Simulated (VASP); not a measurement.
A run of VASP 6.6.1 is set up as follows.

File INCAR:

```
  ALGO = Normal
  EDIFF = 1E-6
  ENCUT = 520
  GGA = PE
  ISIF = 2
  ISMEAR = 0
  IVDW = 12
  LASPH = T
  LCHARG = F
  LREAL = F
  LWAVE = F
  NBANDS = 35
  NELM = 80
  PREC = Accurate
  SIGMA = 0.05
```

KPOINTS

```
k-points
0
Gamma
  12 12 4
```

Contents of POSCAR:

```
SnO2
1.0
    3.1576622583      0.0000000000      0.0000000000
   -1.5788311291      2.7346157322      0.0000000000
    0.0000000000      0.0000000000     10.1640545523
Sn O
2 4
Direct
   -0.0649822401      0.0000000000      0.5000000000
    0.0649822401      0.0000000000      0.0000000000
    0.6008675808      0.3333333333      0.4018520904
    0.7324657525      0.3333333333      0.0981479096
    0.2675342475      0.6666666667      0.5981479096
    0.3991324192      0.6666666667      0.9018520904
```

Potentials or basis: VASP PAW PBE potentials, release 64 (Sn_d, O).

Run with:

```bash
$ cat potpaw_PBE.64/Sn_d/POTCAR potpaw_PBE.64/O/POTCAR > POTCAR
$ mpirun -np 1 vasp_std > vasp.out
```

**Question.** Predict the dispersion energy per atom.

**Answer.** -0.174 eV.

**Question.** Predict the pressure.

**Answer.** 8.4 GPa.

Forces on the atoms (eV/Å):
```
Sn  -0.050  0.000  0.000
Sn   0.050  0.000  0.000
O   -0.001 -0.001 -0.677
O    0.001 -0.001  0.677
O   -0.001  0.001  0.677
O    0.001  0.001 -0.677
```

Caveat: the cell differs from its parent crystal (atoms displaced along a vibrational mode, the cell strained); the stress differs along the axes, from 5 to 10 GPa.

The PBE+D3(BJ) single point behind this (6 atoms in its input) took 5.2 min (wall time) on one MPI rank of AMD EPYC 7R32 (Zen 2). The host was shared with other jobs, which can slow a run.
